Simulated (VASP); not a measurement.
Write the native input for VASP 6.6.1 that does the following.

* Task: single point
* Functional: PBE
* Potentials or basis: VASP PAW PBE potentials, release 64 (I, Cs_sv, Cl)
* Cutoff: 400 eV
* k mesh: 3 × 3 × 3
* Occupations: gaussian, width 0.1 eV
* Spin: no spin polarisation
* Dipole correction: no
* Further INCAR settings: ALGO = Normal; EDIFF = 1e-06; NBANDS = 23

The structure of CsICl2 lies in POSCAR:

```
CsICl2
1.0
    5.2193380000     -0.3656960000     -0.7188570000
    0.7057000000      4.7047700000     -0.0435050000
    0.3067660000      0.5724810000      5.7140840000
I Cs Cl
1 1 2
Direct
    0.2214436779      0.5975821232      0.0804648913
    0.7161671524      0.9520678311      0.4222870160
    0.2223020952      0.3961177350      0.5365455809
    0.0206127456      0.1529382165      0.8966496106
```

These files were run (other wordings do the same):

INCAR

```
SYSTEM = CsICl2
PREC = Accurate
ENCUT = 400
EDIFF = 1E-6
ISMEAR = 0
SIGMA = 0.1
LREAL = .False.
LASPH = .True.
NELM = 120
ALGO = Normal
ISIF = 2
LWAVE = .False.
LCHARG = .True.
GGA = PE
LELF = .True.
LVHAR = .True.
NBANDS = 23
GGA_COMPAT = .False.
```

KPOINTS

```
Automatic mesh
0
Gamma
  3 3 3
  0 0 0
```

Potentials or basis: VASP PAW PBE potentials, release 64 (I, Cs_sv, Cl).

Run with:

```sh
$ cat potpaw_PBE.64/I/POTCAR potpaw_PBE.64/Cs_sv/POTCAR potpaw_PBE.64/Cl/POTCAR > POTCAR
$ mpirun -np 1 vasp_std > vasp.out
```

Results of the run:

* Pressure: 5.7 GPa
* Largest force: 2.055 eV/Å
* Band gap on the k mesh: 0.13 eV (least direct gap 0.18 eV)

Caveat: the k points lie up to 0.44 Å⁻¹ apart; spin-orbit coupling is left out, which moves the levels of the heavy elements.

Run time: 27 s on 1 thread of Intel Xeon 8481C, with other jobs on the host, peak memory 0.21 GiB.
